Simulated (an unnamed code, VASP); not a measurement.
## ZrC in VASP and in the unnamed code

The input INCAR:

```
SYSTEM = ZrC
  PREC = Accurate
  ENCUT = 600
  EDIFF = 1E-7
  ISMEAR = -1
  SIGMA = 0.05
  LREAL = .FALSE.
  LASPH = .TRUE.
  NELM = 120
  ALGO = Normal
  ISIF = 3
  LWAVE = .FALSE.
  LCHARG = .FALSE.
  GGA = B5
  ALDAX = 1.0
  AGGAX = 1.0
  AGGAC = 1.0
  ALDAC = 0.0
  IVDW = 13
  VDW_S6 = 1.0
  VDW_S8 = 2.34076671
  VDW_A1 = 0.44488865
  VDW_A2 = 4.0933009
  IBRION = 2
  NSW = 80
  EDIFFG = -0.01
  GGA_COMPAT = .FALSE.
  NELMIN = 4
```

Contents of KPOINTS:

```
Automatic mesh
0
G
  10 10 10
  0 0 0
```

Contents of POSCAR:

```
ZrC
1.0
    0.0000000000      2.3650000000      2.3650000000
    2.3650000000      0.0000000000      2.3650000000
    2.3650000000      2.3650000000      0.0000000000
Zr C
1 1
Direct
    0.5000000000      0.5000000000      0.5000000000
    0.0000000000      0.0000000000      0.0000000000
```

The input input.yaml:

```yaml
crystal:
  lattice:
    - [0.0, 2.365, 2.365]
    - [2.365, 0.0, 2.365]
    - [2.365, 2.365, 0.0]
  atoms:
    - { symbol: Zr, position: [0.5, 0.5, 0.5] }
    - { symbol: C, position: [0.0, 0.0, 0.0] }
kpoints:
  mp_grid: { grid: [10, 10, 10] }
scf:
  occupations: { method: fermi_dirac, width: 0.05 }
hamiltonian:
  xc: blyp
  dispersion: d4
  pseudopotentials: { kind: all_electron, lapw: { basis_error: 0.001 } }
output:
  forces: true
  stress: true
relax:
  f_tol: 0.01
  max_steps: 60
  cell: {}
```

Alike in both runs: task relaxation of cell and atoms; functional BLYP; dispersion D4; k mesh 10 × 10 × 10; occupations fermi-dirac, width 0.05 eV; no spin polarisation.

|  | VASP | unnamed code |
| --- | --- | --- |
| version | VASP 6.6.1 | unnamed code |
| potentials or method | VASP PAW PBE potentials, release 64 (Zr_sv, C), cutoff 600 eV | all-electron LAPW, scalar-relativistic |

The unnamed code gave:

```
relaxed volume (Å³/atom)                                                      : 13.10
relaxed length of the cell vector where the two differ most in proportion (Å) : 3.334
```

Problem. Estimate VASP's values.

Solution. Relaxed volume (Å³/atom): 13.13; relaxed length of the cell vector where the two differ most in proportion (Å): 3.336.

VASP's potentials were made for PBE, not for BLYP. The unnamed code ran all-electron here, and VASP with PAW potentials.

How long it took:

|  | VASP | unnamed code |
| --- | --- | --- |
| wall time | not given | 6 s |
| run on | 1 core | 1 thread |
| processor | Intel Xeon 8259CL | AMD EPYC 9R45 (Zen 5) |
| launch command | `mpirun -np 1 vasp_std > vasp.out` | `dft run input.yaml --threads 1 --pin off --max-ram 3072MiB --backend cpu --events-out ev --progress --plain --runs-dir out` |

Each time is that of a single run on a host shared with other jobs, which can slow it. The unnamed code's time covers its whole relaxation, of 4 steps. The unnamed code was a development build. These times show the scale of the cost.
